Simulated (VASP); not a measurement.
# NaCl (I4/mmm) in VASP: single point with PBEsol

Aim: the single point of NaCl with PBEsol.

All numbers are computed with VASP 6.6.1; they aren't measurements. Logs are shortened: lines on timing, memory, paths and dates and some standing lists are left out, and cuts for length are marked.

**1. The cell of the first run**

It takes space group I4/mmm (No. 139, tetragonal). Conventional cell: a = 3.922 Å, b = 3.922 Å, c = 5.670 Å, α = 90.00°, β = 90.00°, γ = 90.00°. Within 3.7 Å of Na (site symmetry 4/mmm) lie 6 Cl at 2.77 to 2.84 Å. Cl (site symmetry 4/mmm) has 6 Na at 2.77 to 2.84 Å within 3.7 Å.

**2. Single point, PBEsol**

File INCAR:

```
SYSTEM = NaCl
  PREC = Accurate
  ENCUT = 500
  EDIFF = 1E-6
  ISMEAR = 0
  SIGMA = 0.02
  LREAL = .FALSE.
  LASPH = .TRUE.
  NELM = 120
  ALGO = Normal
  ISIF = 2
  LWAVE = .FALSE.
  LCHARG = .FALSE.
  GGA = PS
  NBANDS = 22
  GGA_COMPAT = .FALSE.
```

File KPOINTS:

```
Automatic mesh
0
G
  6 6 4
  0 0 0
```

File POSCAR:

```
NaCl
1.0
   -3.9215619901      0.0000000000      0.0000000000
    0.0000000000     -3.9215619901      0.0000000000
    0.0000000000      0.0000000000      5.6700219325
Na Cl
2 2
Direct
    0.0000000000      0.0000000000      0.0000000000
    0.5000000000      0.5000000000      0.5000000000
    0.5000000000      0.5000000000      0.0000000000
    0.0000000000      0.0000000000      0.5000000000
```

Potentials or basis: VASP PAW PBE potentials, release 64 (Na_pv, Cl).

Started as:

```sh
$ cat potpaw_PBE.64/Na_pv/POTCAR potpaw_PBE.64/Cl/POTCAR > POTCAR
$ mpirun -np 1 vasp_std > vasp.out
```

OUTCAR:

```text
SYSTEM = NaCl
   PREC = Accurate
   ENCUT = 500
   EDIFF = 1E-6
   ISMEAR = 0
   LREAL = .FALSE.
   LASPH = .TRUE.
   NELM = 120
   ISIF = 2
   GGA = PS

 ion  position               nearest neighbor table
   1  0.000  0.000  0.000-
   2  0.500  0.500  0.500-
   3  0.500  0.500  0.000-
   4  0.000  0.000  0.500-

  LATTYP: Found a simple tetragonal cell.
 ALAT       =     3.9215619901
 C/A-ratio  =     1.4458580399

  Lattice vectors:

 A1 = (  -3.9215619901,   0.0000000000,   0.0000000000)
 A2 = (   0.0000000000,  -3.9215619901,   0.0000000000)
 A3 = (   0.0000000000,   0.0000000000,   5.6700219325)

Analysis of symmetry for initial positions (statically):
=====================================================================
 Subroutine PRICEL returns following result:

  LATTYP: Found a body centered tetragonal cell.
 ALAT       =     3.9215619901
 C/A-ratio  =     1.4458580399

  Lattice vectors:

 A1 = (  -1.9607809950,   1.9607809950,  -2.8350109662)
 A2 = (   1.9607809950,  -1.9607809950,  -2.8350109663)
 A3 = (  -1.9607809950,  -1.9607809950,   2.8350109663)

   2 primitive cells build up your supercell.

 Routine SETGRP: Setting up the symmetry group for a
 simple tetragonal supercell.

 Subroutine GETGRP returns: Found 16 space group operations
 (whereof 16 operations were pure point group operations)
 out of a pool of 16 trial point group operations.

The static configuration has the point symmetry D_4h.

Analysis of symmetry for dynamics (positions and initial velocities):
=====================================================================
 Subroutine PRICEL returns following result:

  LATTYP: Found a body centered tetragonal cell.
 ALAT       =     3.9215619901
 C/A-ratio  =     1.4458580399

  Lattice vectors:

 A1 = (  -1.9607809950,   1.9607809950,  -2.8350109662)
 A2 = (   1.9607809950,  -1.9607809950,  -2.8350109663)
 A3 = (  -1.9607809950,  -1.9607809950,   2.8350109663)

   2 primitive cells build up your supercell.

 Routine SETGRP: Setting up the symmetry group for a
 simple tetragonal supercell.

[... 95 lines left out ...]
   PREC   = accura    normal or accurate (medium, high low for compatibility)
   ISTART =      0    job   : 0-new  1-cont  2-samecut
   ICHARG =      2    charge: 1-file 2-atom 10-const
   ISPIN  =      1    spin polarized calculation?
   LNONCOLLINEAR =      F non collinear calculations
   LSORBIT =      F    spin-orbit coupling
   LASPH  =      T    aspherical Exc in radial PAW
   ENCUT  =  500.0 eV  36.75 Ry    6.06 a.u.   7.15  7.15 10.34*2*pi/ulx,y,z
   NELM   =    120;   NELMIN=  2; NELMDL= -5     # of ELM steps
   EDIFF  = 0.1E-05   stopping-criterion for ELM
   LREAL  =      F    real-space projection
   EDIFFG = 0.1E-04   stopping-criterion for IOM
   NSW    =      0    number of steps for IOM
   IBRION =     -1    ionic relax: 0-MD 1-quasi-New 2-CG
   NFREE  =      0    steps in history (QN), initial steepest desc. (CG)
   ISIF   =      2    stress and relaxation
   ISYM   =      2    0-nonsym 1-usesym 2-fastsym
   POTIM  = 0.5000    time-step for ionic-motion
   TEBEG  =    0.0;   TEEND  =   0.0 temperature during run
   PSTRESS=    0.0 pullay stress
   NELECT =      28.0000    total number of electrons
   NUPDOWN=      -1.0000    fix difference up-down
   EMIN   =  10.00;   EMAX   =-10.00  energy-range for DOS
   EFERMI =   0.00;   METHOD = LEGACY
   ISMEAR =     0;   SIGMA  =   0.02  broadening in eV -4-tet -1-fermi 0-gaus
   EFERMI_NEDOS =   21; number of points for ismear=-14 and -15
   IALGO  =     38    algorithm
   IMIX   =      4    mixing-type and parameters
     AMIX     =   0.40;   BMIX     =  1.00
     AMIX_MAG =   1.60;   BMIX_MAG =  1.00
  volume/ion in A,a.u.               =      21.80       147.11
  Fermi-wavevector in a.u.,A,eV,Ry     =   1.121054  2.118485 17.099287  1.256762
  Thomas-Fermi vector in A             =   2.257705
   LORBIT       =      0    0 simple, 1 ext, 2 COOP (PROOUT), +10 PAW based schemes
   GGA     = PS    functional components
   LHFCALC =     F    Hartree Fock is set to
   AEXX    =    0.0000 exact exchange contribution
   IVDW    =     0    specifies the selected vdW correction
   LEPSILON=     F    determine dielectric tensor
   LRPA    =     F    only Hartree local field effects (RPA)
 non-spin polarized calculation
 Gauss-broadening in eV      SIGMA  =   0.02
  energy-cutoff  :      500.00
  volume of cell :       87.20
 maximum number of plane-waves:      2244
 NGX is ok and might be reduce to    30

 number of electron      27.9999998 magnetization

 Free energy of the ion-electron system (eV)
  ---------------------------------------------------
  ext. energy  EPLUGINS =         0.00000000
  ---------------------------------------------------
  free energy    TOTEN  =       -13.99170101 eV

  energy without entropy =      -13.99170101  energy(sigma->0) =      -13.99170101

 E-fermi :  -0.4646     XC(G=0):  -8.4585

 val. band max:       -0.6091406836   @ k =   0.0000   0.0000   0.0000
 cond. band min:       4.4177699881   @ k =   0.0000   0.0000   0.0000
 fundamental gap:      5.0269106717
 Fermi energy:        -0.4646058793

 k-point     1 :       0.0000    0.0000    0.0000
  band No.  band energies     occupation
      1     -21.2423      2.00000
      2     -21.2256      2.00000
      3     -21.2256      2.00000
      4     -21.2191      2.00000
      5     -21.2167      2.00000
      6     -21.2167      2.00000
[... 589 lines left out ...]
     21      10.4263      0.00000
     22      10.4263      0.00000

 [... further k-points ...]

------------------------ aborting loop because EDIFF is reached ----------------------------------------

  FORCE on cell =-STRESS in cart. coord.  units (eV):
  Direction    XX          YY          ZZ          XY          YZ          ZX
  --------------------------------------------------------------------------------------
  -------------------------------------------------------------------------------------
  Total        0.3142131      0.3142131     -0.2201157      0.0000000      0.0000000     -0.0000000
  in kB        5.7734038      5.7734038     -4.0444434      0.0000000      0.0000000     -0.0000000
  external PRESSURE =       2.5007880 kB  Pullay stress =       0.0000000 kB

 VOLUME and BASIS-vectors are now :
 -----------------------------------------------------------------------------
  energy-cutoff  :      500.00
  volume of cell :       87.20
      direct lattice vectors                 reciprocal lattice vectors
    -3.921561990  0.000000000  0.000000000    -0.255000432  0.000000000  0.000000000
     0.000000000 -3.921561990  0.000000000     0.000000000 -0.255000432  0.000000000
     0.000000000  0.000000000  5.670021933     0.000000000  0.000000000  0.176366161

 POSITION                                       TOTAL-FORCE (eV/Angst)
 -----------------------------------------------------------------------------------
      0.00000      0.00000      0.00000         0.000000      0.000000      0.000000
     -1.96078     -1.96078      2.83501         0.000000      0.000000      0.000000
     -1.96078     -1.96078      0.00000        -0.000000     -0.000000     -0.000000
      0.00000      0.00000      2.83501         0.000000      0.000000      0.000000
 -----------------------------------------------------------------------------------
    total drift:                               -0.000000     -0.000000      0.000000

  FREE ENERGIE OF THE ION-ELECTRON SYSTEM (eV)
  ---------------------------------------------------
  free  energy   TOTEN  =       -13.9917010111 eV

  energy  without entropy=      -13.9917010111  energy(sigma->0) =      -13.99170101
```

stdout:

```text
POSCAR found type information on POSCAR NaCl
 POSCAR found :  2 types and       4 ions
 scaLAPACK will be used
 -----------------------------------------------------------------------------
|                                                                             |
|                                                                             |
|     You enforced a specific xc type in the INCAR file but a different       |
|     I HOPE YOU KNOW WHAT YOU ARE DOING!                                     |
|                                                                             |
 -----------------------------------------------------------------------------

 LDA part: xc-table for (Slater+PW92), standard interpolation
 POSCAR, INCAR and KPOINTS ok, starting setup
 FFT: planning ... GRIDC
 FFT: planning ... GRID_SOFT
 FFT: planning ... GRID
 WAVECAR not read
 entering main loop
```

It used 36 s of CPU time on 1 thread of Intel Xeon 8481C (shared host).

Results:

```
Free energy            : -13.9917 eV
Pressure               : 0.3 GPa
Band gap on the k mesh : 5.03 eV
```

Levels at points of the mesh, in eV from the valence-band top:
```tsv
k point	band 11	band 12	band 13	band 14	band 15	band 16	band 17	band 18
(0.00, 0.00, 0.00)	-0.62	-0.02	-0.02	0.00	5.03	7.51	7.91	10.90
(0.50, 0.00, 0.00)	-0.85	-0.85	-0.28	-0.28	8.17	8.17	9.50	9.50
(0.50, 0.50, 0.00)	-0.70	-0.70	-0.63	-0.63	7.50	7.50	7.83	7.83
(0.00, 0.00, 0.50)	-0.33	-0.33	-0.33	-0.33	7.04	7.04	8.95	8.95
(0.50, 0.00, 0.50)	-0.31	-0.31	-0.28	-0.28	7.11	7.11	10.71	10.71
(0.50, 0.50, 0.50)	-1.30	-1.30	-0.78	-0.78	8.81	8.81	9.58	9.58
```

Caveat: the PAW data sets were made with another functional, which shifts forces and pressure a little.
